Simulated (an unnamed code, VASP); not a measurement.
**Yb: VASP beside the unnamed code**

File INCAR:

```
SYSTEM = Yb
PREC = Accurate
ENCUT = 690
EDIFF = 1E-6
ISMEAR = -1
SIGMA = 0.05
LREAL = .False.
LASPH = .True.
NELM = 300
ALGO = All
ISIF = 2
LWAVE = .False.
LCHARG = .False.
ISPIN = 2
MAGMOM = 1 1
LORBIT = 11
LMAXMIX = 6
GGA = PE
NBANDS = 35
GGA_COMPAT = .False.
ISEARCH = 1
KPAR = 4
```

Contents of KPOINTS:

```
regular mesh
0
Gamma
  8 8 4
  0 0 0
```

POSCAR

```
Yb
1.0
    3.9559957897      0.0000000000      0.0000000000
   -1.9779978949      3.4259928511      0.0000000000
    0.0000000000      0.0000000000      6.5111455227
Yb
2
Direct
    0.6666666667      0.3333333333      0.7500000000
    0.3333333333      0.6666666667      0.2500000000
```

File input.yaml:

```yaml
crystal:
  lattice:
    - [3.9559957897, 0.0, 0.0]
    - [-1.9779978949, 3.4259928511, 0.0]
    - [0.0, 0.0, 6.5111455227]
  atoms:
    - { symbol: Yb, position: [0.6666666667, 0.3333333333, 0.75], spin: 1.0 }
    - { symbol: Yb, position: [0.3333333333, 0.6666666667, 0.25], spin: 1.0 }
hamiltonian:
  xc: pbe
  pseudopotentials: { kind: paw }
magnetization:
  spin_polarized: true
kpoints:
  mp_grid: { grid: [8, 8, 4] }
scf:
  occupations: { method: fermi_dirac, width: 0.05 }
output:
  forces: true
  stress: true
  eigenvalues: true
  write_density: true
  write_potential: true
  elf: true
  volumetric_format: npy
```

Alike in both runs: task single point; functional PBE; k mesh 8 × 8 × 4; occupations fermi-dirac, width 0.05 eV; collinear spin.

```csv
,VASP,unnamed code
version,VASP 6.6.1,unnamed code
potentials or method,"VASP PAW PBE potentials, release 64 (Yb)",unnamed-code PAW
plane-wave cutoff (eV),690,420
valence electrons in the cell,48,48
```

```csv
,VASP,unnamed code,unnamed code less VASP
gap on the k mesh at the Fermi level (eV),none,none,-
pressure (GPa),-2.9,-2.6,+0.26
"traceless stress, the component that is largest in VASP (GPa)",0.16,0.13,-0.033
net moment per atom (μB),0.00,0.00,0.000
```

A gap of «none» marks a metal or a gap that the smearing closes.

Neither program's run includes spin-orbit coupling.

Time and hardware:

|  | VASP | unnamed code |
| --- | --- | --- |
| wall time | not given | 17 s |
| run on | 4 cores (one MPI rank each) | 2 threads |
| processor | AMD EPYC 7R43 (Zen 3) | Intel Xeon at 2.7 GHz |
| launch command | `mpirun -np 4 vasp_std > vasp.out` | `dft run input.yaml --threads 2 --pin off --max-ram 5120MiB --backend cpu --events-out ev --progress --plain --runs-dir out` |

Each time is that of a single run on a shared host, so it is rough. A run may also have computed things that aren't shown. The unnamed code was a development build.
